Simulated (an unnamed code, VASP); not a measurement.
# Two plane-wave programs on SiO2

```
CELL_PARAMETERS angstrom
-2.47074 2.47074 3.65745
2.47074 -2.47074 3.65745
2.47074 2.47074 -3.65745
ATOMIC_POSITIONS crystal
Si 0.00000 0.00000 0.00000
Si 0.75000 0.25000 0.50000
O 0.97378 0.62500 0.84878
O 0.37500 0.22378 0.34878
O 0.77622 0.12500 0.15122
O 0.87500 0.02622 0.65122
```

Alike in both runs: functional r2SCAN; k mesh 8 × 8 × 8; occupations gaussian, width 0.02 eV; no spin polarisation.

The unnamed code relaxed the structure, and its values are those at the end. VASP's run is a single point on that final structure, the one shown.

```csv
,VASP,unnamed code
version,VASP 6.6.1,unnamed code
potentials or method,"VASP PAW PBE potentials, release 64 (Si, O)","scalar-relativistic, plane waves, PAW"
plane-wave cutoff (eV),660,650
valence electrons in the cell,32,32
```

```tsv
	VASP	unnamed code	unnamed code less VASP
gap on the k mesh at the Fermi level (eV)	6.56	6.56	-0.002
least direct gap on the mesh (eV)	6.56	6.56	-0.002
pressure (GPa)	-0.1	0.0	+0.09
```

VASP's potentials were made for PBE, not for r2SCAN.

Time and hardware:

- unnamed code: 211 s of wall time on 1 thread of a virtual AMD Turin (Zen 5), started by `dft run input.yaml --threads 1 --pin off --max-ram 2560MiB --backend cpu --events-out ev --progress --plain --runs-dir out`.

Each time is that of a single run on a host shared with other jobs, which can slow it. The unnamed code's time covers its whole relaxation, of 7 steps. The unnamed code was a development build. These times show the scale of the cost.
